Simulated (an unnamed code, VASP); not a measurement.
## Ni in VASP and in the unnamed code

```xyz
2
Lattice="-2.8302 2.8306 1.1682 2.8306 -2.8302 1.1682 1.4721 1.4721 -1.1674" Properties=species:S:1:pos:R:3 pbc="T T T"
Ni    4.3025   -1.3580    0.0007
Ni   -0.6788    2.1513    0.5845
```

Alike in both runs: task single point; functional LDA; k mesh 17 × 17 × 17; occupations fermi-dirac, width 0.1 eV; no spin polarisation.

```csv
,VASP,unnamed code
version,VASP 6.6.1,unnamed code
potentials or method,"VASP PAW LDA potentials, release 64 (Ni), cutoff 520 eV","plane waves (420 eV) with PAW, scalar-relativistic"
valence electrons in the cell,20,36
```

```csv
,VASP,unnamed code,unnamed code less VASP
pressure (GPa),11.0,11.2,+0.20
"traceless stress, the component that is largest in VASP (GPa)",0.29,0.19,-0.094
```

LDA's correlation is that of Perdew and Zunger in VASP and of Perdew and Wang (1992) in the unnamed code. VASP's potentials hold 20 valence electrons a cell and the unnamed code's 36, so a difference there can come from the potentials and not from the codes.
